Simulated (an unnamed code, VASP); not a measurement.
**One calculation of CuO, two programs**

```
Cu O
1.0
     2.03002   -2.19579    0.00000
     2.03002    2.19579    0.00000
     0.00000    0.00000    5.25705
Cu O
2 2
Cartesian
  1.0150 -1.0979 0.0000
  1.0150 1.0979 2.6285
  2.0300 0.0000 1.3143
  2.0300 0.0000 3.9428
```

Alike in both runs: task single point; functional LDA; k mesh 9 × 9 × 5; occupations fermi-dirac, width 0.05 eV; no spin polarisation.

|  | VASP | unnamed code |
| --- | --- | --- |
| version | VASP 6.6.1 | unnamed code |
| potentials or method | VASP PAW LDA potentials, release 64 (Cu_sv_GW, O) | unnamed-code PAW |
| plane-wave cutoff (eV) | 820 | 420 |
| valence electrons in the cell | 50 | 50 |

```tsv
	VASP	unnamed code	unnamed code less VASP
gap on the k mesh at the Fermi level (eV)	none	none	-
pressure (GPa)	-19.3	-18.9	+0.38
traceless stress, the component that is largest in VASP (GPa)	-4.50	-4.64	-0.132
```

LDA's correlation is that of Perdew and Zunger in VASP and of Perdew and Wang (1992) in the unnamed code. A gap of «none» marks a metal or a gap that the smearing closes.

Run times:

- unnamed code: 2.7 s of wall time on 2 threads of an Arm Neoverse V2, started by `dft run input.yaml --threads 2 --pin off --max-ram 5632MiB --backend cpu --events-out ev --progress --plain --runs-dir out`.

Each time is that of a single run on a shared host, so it is rough. A run may also have computed things that aren't shown. The unnamed code was a development build.
